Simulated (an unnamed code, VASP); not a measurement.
InPd: VASP beside the unnamed code

```
Pd In
1.0
     3.27188    0.00000    0.00000
     0.00000    3.27188    0.00000
     0.00000    0.00000   31.45160
Pd In
4 4
Direct
  0.50000 0.50000 0.31795
  0.50000 0.50000 0.42198
  0.50000 0.50000 0.52363
  0.50000 0.50000 0.62636
  0.00000 0.00000 0.36996
  0.00000 0.00000 0.47399
  0.00000 0.00000 0.57603
  0.00000 0.00000 0.67802
```

Alike in both runs: task single point; functional PBEsol; k mesh 15 × 15 × 1; occupations gaussian, width 0.1 eV; no spin polarisation.

|  | VASP | unnamed code |
| --- | --- | --- |
| version | VASP 6.6.1 | unnamed code |
| potentials or method | VASP PAW PBE potentials, release 64 (Pd, In_d) | scalar-relativistic, plane waves, PAW |
| plane-wave cutoff (eV) | 400 | 420 |
| valence electrons in the cell | 92 | 124 |

|  | VASP | unnamed code | unnamed code less VASP |
| --- | --- | --- | --- |
| gap on the k mesh at the Fermi level (eV) | none | none | - |
| rms of the force components (eV/Å) | 0.342 | 0.343 | +0.0011 |

VASP's potentials were made for PBE, not for PBEsol. A gap of «none» marks a metal or a gap that the smearing closes. With one functional, cell and mesh, what is left measures potentials, basis and numerics. VASP's potentials hold 92 valence electrons a cell and the unnamed code's 124, so a difference there can come from the potentials and not from the codes. The unnamed code's warnings: published levels not confirmed, xc potential rough in thin density.

How long it took:

- unnamed code: 136 s of wall time on 1 thread of an Arm Neoverse V2, started by `dft run input.yaml --threads 1 --pin off --max-ram 2211MiB --backend cpu --events-out ev --progress --plain --runs-dir out`.

Each run was timed once on a host shared with other jobs, which can slow it. A run may also have computed things that aren't shown. The unnamed code was a development build. These times show the scale of the cost.
